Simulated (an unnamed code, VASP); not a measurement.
# ReP: VASP beside the unnamed code

File POSCAR:

```
ReP
1.0
    0.0000000000      2.5016386908      2.5016386908
    2.5016386908      0.0000000000      2.5016386908
    2.5016386908      2.5016386908      0.0000000000
Re P
1 1
Direct
    0.5000000000      0.5000000000      0.5000000000
    0.0000000000      0.0000000000      0.0000000000
```

INCAR.step1

```
PREC = Accurate
ENCUT = 520
ISMEAR = 0
SIGMA = 0.05
LREAL = False
LASPH = True
NELM = 60
NBANDS = 13
GGA = PE
ALGO = Normal
EDIFF = 1E-4
LWAVE = True
LCHARG = False
```

Contents of INCAR.step2:

```
PREC = Accurate
ENCUT = 520
EDIFF = 1E-6
ISMEAR = 0
SIGMA = 0.05
LREAL = False
LASPH = True
NELM = 60
ALGO = Normal
ISIF = 2
LWAVE = False
LCHARG = True
METAGGA = R2SCAN
LMIXTAU = True
LELF = True
LVHAR = True
NBANDS = 13
ISTART = 1
```

File KPOINTS:

```
Automatic mesh
0
Gamma
  12 12 12
```

Input for the unnamed code:

```yaml
crystal:
  lattice:
    - [0.0, 2.5016386908, 2.5016386908]
    - [2.5016386908, 0.0, 2.5016386908]
    - [2.5016386908, 2.5016386908, 0.0]
  atoms:
    - { symbol: Re, position: [0.5, 0.5, 0.5] }
    - { symbol: P, position: [0.0, 0.0, 0.0] }
basis:
  ecutwfc: 500
  ecutrho_ratio: 4
kpoints:
  mp_grid: { grid: [12, 12, 12] }
hamiltonian:
  xc: r2scan
scf:
  occupations: { method: gaussian, width: 0.05 }
output:
  forces: true
  stress: true
  eigenvalues: true
```

Alike in both runs: task single point; functional r2SCAN; k mesh 12 × 12 × 12; occupations gaussian, width 0.05 eV; no spin polarisation.

|  | VASP | unnamed code |
| --- | --- | --- |
| version | VASP 6.6.1 | unnamed code |
| potentials or method | VASP PAW PBE potentials, release 64 (Re, P) | scalar-relativistic, plane waves, PAW |
| plane-wave cutoff (eV) | 520 | 500 |
| valence electrons in the cell | 12 | 20 |

The unnamed code gave:

- gap on the k mesh at the Fermi level (eV): none
- pressure (GPa): -13.3

What did VASP give for the same quantities?

gap on the k mesh at the Fermi level (eV): none; pressure (GPa): -12.7.

VASP's potentials were made for PBE, not for r2SCAN. A gap of «none» marks a metal or a gap that the smearing closes. VASP's potentials hold 12 valence electrons a cell and the unnamed code's 20, so a difference there can come from the potentials and not from the codes.

Spin-orbit coupling is off throughout.

Time and hardware:

|  | VASP | unnamed code |
| --- | --- | --- |
| wall time | not given | 2.6 s |
| run on | 1 core | 2 threads |
| processor | Intel Xeon 6975P-C (Granite Rapids) | Arm Neoverse V1 |
| launch command | `mpirun -np 1 vasp_std > vasp.out` | `dft run input.yaml --threads 2 --pin off --max-ram 2662MiB --backend cpu --events-out ev --progress --plain --runs-dir out` |

Each run was timed once on a shared host, so it is rough. A time includes anything else that the run computed. The unnamed code was a development build. These times show the scale of the cost.
